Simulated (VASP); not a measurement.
Wanted: the native input for a VASP 6.6.1 run.

```yaml
Task: relaxation of cell and atoms
Functional: PBE
Potentials_or_basis: VASP PAW PBE potentials, release 64 (Nb_sv, Se, I)
Cutoff: 500 eV
k_mesh: 3 × 3 × 3
Occupations: gaussian, width 0.15 eV
Spin: no spin polarisation
Dipole_correction: no
Further_INCAR_settings: ALGO = Normal; EDIFF = 1e-07; IBRION = 2; EDIFFG = -0.08; NSW = 36; ISIF = 3
```

The structure of NbSe2I lies in POSCAR:

```
NbSe2I
1.0
    5.4412431100      0.0000000000      0.0000000000
   -2.7206215600      4.7122547600      0.0000000000
    0.0000000000      0.0000000000      5.0317080100
Nb Se I
1 2 1
Direct
    0.0000000000      0.0000000000      0.5000000000
    0.3333333300      0.6666666700      0.0000000000
    0.6666666700      0.3333333300      0.0000000000
    0.0000000000      0.0000000000      0.0000000000
```

The cell was generated, and may not be a known phase.

The input as run:

INCAR

```
SYSTEM = NbSe2I
  PREC = Accurate
  ENCUT = 500
  EDIFF = 1E-7
  ISMEAR = 0
  SIGMA = 0.15
  LREAL = .FALSE.
  LASPH = .TRUE.
  NELM = 120
  ALGO = Normal
  ISIF = 3
  LWAVE = .FALSE.
  LCHARG = .FALSE.
  GGA = PE
  IBRION = 2
  NSW = 36
  EDIFFG = -0.08
  GGA_COMPAT = .FALSE.
  NELMIN = 4
```

KPOINTS

```
regular mesh
0
G
  3 3 3
  0 0 0
```

Potentials or basis: VASP PAW PBE potentials, release 64 (Nb_sv, Se, I).

Launch:

```console
$ cat potpaw_PBE.64/Nb_sv/POTCAR potpaw_PBE.64/Se/POTCAR potpaw_PBE.64/I/POTCAR > POTCAR
$ mpirun -np 1 vasp_std > vasp.out
```

Results of the run:

| Property | Result |
| --- | --- |
| Relaxed volume | 32.87 Å³/atom |
| Relaxed cell | a = 5.447 Å, b = 5.447 Å, c = 5.117 Å, α = 90.00°, β = 90.00°, γ = 120.00° |
| Space group after relaxing (to 0.1 Å) | P6/mmm (No. 191) |
| Energy gained by relaxing | 5.9 meV/atom |
| Ionic steps | 3 |
| Pressure after relaxing | 0.0 GPa |
| Band gap on the k mesh | zero (bands 16 and 17 overlap by 0.54 eV) |

Caveat: the k points lie up to 0.44 Å⁻¹ apart in the final cell, too coarse for converged energies and pressures of a metal; spin-orbit coupling is left out, which moves the levels of the heavy elements.

Run time: 75 s on 1 thread of Intel Xeon 8481C (shared host), peak memory 0.25 GiB.
